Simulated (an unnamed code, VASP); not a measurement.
**MoSe2: VASP beside the unnamed code**

Contents of INCAR:

```
  PREC = Accurate
  ENCUT = 400
  EDIFF = 1E-6
  ISMEAR = 0
  SIGMA = 0.02
  LREAL = False
  LASPH = True
  NELM = 120
  ALGO = Normal
  ISIF = 2
  LWAVE = False
  LCHARG = False
  LDIPOL = True
  IDIPOL = 3
  DIPOL = 0.5 0.5 0.500
  GGA = PE
  IVDW = 12
  NBANDS = 20
  GGA_COMPAT = False
  NELMDL = -8
```

The input KPOINTS:

```
Automatic mesh
0
Gamma
  9 9 1
```

The input POSCAR:

```
MoSe2
1.0
    3.1510000000      0.0000000000      0.0000000000
   -1.5755000000      2.7288460473      0.0000000000
    0.0000000000      0.0000000000     32.6832869434
Se Mo
2 1
Direct
    0.3333333333      0.6666666667      0.4496264475
    0.3333333333      0.6666666667      0.5503507108
    0.0000000000      0.0000000000      0.4999876645
```

Input for the unnamed code:

```yaml
crystal:
  lattice:
    - [3.151, 0.0, 0.0]
    - [-1.5755, 2.7288460473, 0.0]
    - [0.0, 0.0, 32.6832869434]
  atoms:
    - { symbol: Se, position: [0.3333333333, 0.6666666667, 0.4496264475] }
    - { symbol: Mo, position: [0.0, 0.0, 0.4999876645] }
    - { symbol: Se, position: [0.3333333333, 0.6666666667, 0.5503507108] }
  periodic: [true, true, false]
basis:
  ecutwfc: 420
kpoints:
  mp_grid: { grid: [9, 9, 1] }
hamiltonian:
  xc: pbe
  pseudopotentials: { kind: paw, paw: { folder: soft_1 } }
  dispersion: d3bj
scf:
  occupations: { method: gaussian, width: 0.02 }
output:
  forces: true
  stress: true
  eigenvalues: true
```

Alike in both runs: task single point; functional PBE; dispersion D3(BJ); k mesh 9 × 9 × 1; occupations gaussian, width 0.02 eV; no spin polarisation.

|  | VASP | unnamed code |
| --- | --- | --- |
| version | VASP 6.6.1 | unnamed code |
| potentials or method | VASP PAW PBE potentials, release 64 (Se, Mo_sv), cutoff 400 eV | scalar-relativistic, plane waves, PAW |
| valence electrons in the cell | 26 | 46 |

```csv
,VASP,unnamed code,unnamed code less VASP
gap on the k mesh at the Fermi level (eV),1.73,1.73,-0.004
least direct gap on the mesh (eV),1.92,1.92,0.000
rms of the force components (eV/Å),0.715,0.689,-0.0260
```

VASP's potentials hold 26 valence electrons a cell and the unnamed code's 46, so a difference there can come from the potentials and not from the codes. The unnamed code's warnings: structure snapped to symmetry.

How long it took:

- unnamed code: 10 s of wall time on 2 threads of an Arm Neoverse N1, started by `dft run input.yaml --threads 2 --pin off --max-ram 6144MiB --backend cpu --events-out ev --progress --plain --runs-dir out`.

Each time is that of a single run on a shared host, so it is rough. A run may also have computed things that aren't shown. The unnamed code was a development build.
